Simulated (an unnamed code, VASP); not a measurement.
One calculation of Al, two programs

```xyz
2
Lattice="2.9213 0.0000 0.0000 -1.4607 2.5299 0.0000 0.0000 0.0000 4.5214" Properties=species:S:1:pos:R:3 pbc="T T T"
Al    1.4607    0.8433    3.3910
Al    0.0000    1.6866    1.1303
```

Alike in both runs: task single point; functional PBEsol; k mesh 24 × 24 × 14; occupations tetrahedron; no spin polarisation.

|  | VASP | unnamed code |
| --- | --- | --- |
| version | VASP 6.6.1 | unnamed code |
| potentials or method | VASP PAW PBE potentials, release 64 (Al) | scalar-relativistic, plane waves, PAW |
| plane-wave cutoff (eV) | 500 | 420 |
| valence electrons in the cell | 6 | 6 |

VASP gave:

```
gap on the k mesh at the Fermi level (eV)                     : none
pressure (GPa)                                                : -1.6
traceless stress, the component that is largest in VASP (GPa) : 2.52
```

**Question.** Which values does the unnamed code return?

**Answer.** gap on the k mesh at the Fermi level (eV): none; pressure (GPa): -1.6; traceless stress, the component that is largest in VASP (GPa): 2.50.

VASP's potentials were made for PBE, not for PBEsol. A gap of «none» marks a metal or a gap that the smearing closes. The unnamed code's warnings: band table not solved further, tetrahedron derivatives may miss energy slope.

Cost of the runs:

|  | VASP | unnamed code |
| --- | --- | --- |
| wall time | not given | 7.2 s |
| run on | 1 core | 2 threads |
| processor | Intel Xeon 8259CL | AMD EPYC (Zen 3) |
| launch command | `mpirun -np 1 vasp_std > vasp.out` | `dft run input.yaml --threads 2 --pin off --max-ram 5120MiB --backend cpu --events-out ev --progress --plain --runs-dir out` |

Each time is that of a single run on a host shared with other jobs, which can slow it. A time includes anything else that the run computed. The unnamed code was a development build. These times show the scale of the cost.
